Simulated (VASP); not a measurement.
Write the native input for VASP 6.6.1 that does the following.

```
Task                   : single point
Functional             : PBEsol
Potentials or basis    : VASP PAW PBE potentials, release 64 (Ac, P)
Cutoff                 : 500 eV
k mesh                 : 6 × 6 × 6
Occupations            : gaussian, width 0.05 eV
Spin                   : no spin polarisation
Dipole correction      : no
Further INCAR settings : ALGO = Normal; EDIFF = 1e-06; NBANDS = 15
```

The structure of AcP lies in POSCAR:

```
AcP
1.0
    0.0000000000      3.1121138070      3.1121138070
    3.1121138070      0.0000000000      3.1121138070
    3.1121138070      3.1121138070      0.0000000000
Ac P
1 1
Direct
    0.5000000000      0.5000000000      0.5000000000
    0.0000000000      0.0000000000      0.0000000000
```

The input as run:

INCAR

```
ALGO = Normal ; EDIFF = 1E-6
ENCUT = 500 ; GGA = PS
GGA_COMPAT = F ; ISIF = 2
ISMEAR = 0 ; LASPH = T
LCHARG = F ; LMAXMIX = 6
LREAL = F ; LWAVE = F
NBANDS = 15 ; NELM = 200
PREC = Accurate ; SIGMA = 0.05
```

KPOINTS

```
k-points
0
Gamma
  6 6 6
```

Potentials or basis: VASP PAW PBE potentials, release 64 (Ac, P).

Launch:

```console
$ cat potpaw_PBE.64/Ac/POTCAR potpaw_PBE.64/P/POTCAR > POTCAR
$ mpirun -np 1 vasp_std > vasp.out
```

Results of the run:

```
Pressure               : 0.0 GPa
Band gap on the k mesh : zero (bands 8 and 9 overlap by 0.08 eV)
```

Caveat: the PAW data sets were made with another functional, which shifts forces and pressure a little; spin-orbit coupling is left out, which moves the levels of the heavy elements.

Wall time 10 s on 1 thread of Intel(R) Xeon(R) Platinum 8488C (Sapphire Rapids), on a shared host, peak memory 0.18 GiB.
